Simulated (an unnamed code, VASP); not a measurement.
One calculation of BaO, two programs

```
Ba O
1.0
     0.00000    2.76821    2.76821
     2.76821    0.00000    2.76821
     2.76821    2.76821    0.00000
Ba O
1 1
Direct
  0.00000 0.00000 0.00000
  0.50000 0.50000 0.50000
```

Change from the starting cell: volume scaled by 1.02.

Alike in both runs: task single point; functional LDA; k mesh 8 × 8 × 8; occupations fermi-dirac, width 0.05 eV; no spin polarisation.

|  | VASP | unnamed code |
| --- | --- | --- |
| version | VASP 6.6.1 | unnamed code |
| potentials or method | VASP PAW LDA potentials, release 64 (Ba_sv, O), cutoff 600 eV | all-electron LAPW, scalar-relativistic |

VASP gave:

| Item | Value |
| --- | --- |
| gap on the k mesh at the Fermi level (eV) | 1.82 |
| least direct gap on the mesh (eV) | 1.82 |
| pressure (GPa) | -2.5 |

Q: Which values does the unnamed code return?

A: gap on the k mesh at the Fermi level (eV): 1.90; least direct gap on the mesh (eV): 1.90; pressure (GPa): -4.2.

LDA's correlation is that of Perdew and Zunger in VASP and of Perdew and Wang (1992) in the unnamed code. The unnamed code ran all-electron here, and VASP with PAW potentials.

Spin-orbit coupling is off throughout.

Run times:

- unnamed code: 4.8 s of wall time on 1 thread of an Intel Xeon Platinum 8375C (Ice Lake), started by `dft run input.yaml --threads 1 --pin off --max-ram 3072MiB --backend cpu --events-out ev --progress --plain --runs-dir out`.

Each time is that of a single run on a host shared with other jobs, which can slow it. A run may also have computed things that aren't shown. The unnamed code was a development build. These times show the scale of the cost.
